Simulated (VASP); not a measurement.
Input of a VASP 6.6.1 run:

File INCAR:

```
SYSTEM = AlP
ALGO = Normal
EDIFF = 1E-6
ENCUT = 500
GGA = CA
GGA_COMPAT = .False.
ISIF = 2
ISMEAR = 0
LASPH = .True.
LCHARG = .False.
LREAL = .False.
LWAVE = .False.
NBANDS = 21
NELM = 120
PREC = Accurate
SIGMA = 0.05
```

Contents of KPOINTS:

```
k-points
0
Gamma
  8 8 3
  0 0 0
```

Contents of POSCAR:

```
AlP
1.0
    2.7169489929     -2.7169489929      0.0000000000
    2.7169489929      0.0000000000     -2.7169489929
    5.4338979858      5.4338979858      5.4338979858
Al P
3 3
Direct
    1.0000000000      0.0000000000      0.0000000000
    0.3333333333      0.3333333333      0.6666666667
    0.6666666667      0.6666666667      0.3333333333
    0.6666666667      0.6666666667      0.0833333333
    1.0000000000      1.0000000000      0.7500000000
    0.3333333333      0.3333333333      0.4166666667
```

Potentials or basis: VASP PAW LDA potentials, release 64 (Al, P).

Launch:

```bash
$ cat potpaw_LDA.64/Al/POTCAR potpaw_LDA.64/P/POTCAR > POTCAR
$ mpirun -np 1 vasp_std > vasp.out
```

**Question.** Estimate the pressure.

**Answer.** 0.0 GPa.

**Question.** Estimate the band gap on the k mesh.

**Answer.** 1.41 eV.

A k mesh can miss the band edges.

Cost: the LDA single point behind this (6 atoms in its input) took 52 s (wall time) on one MPI rank of Intel Xeon 8259CL. The host was shared with other jobs, which can slow a run.
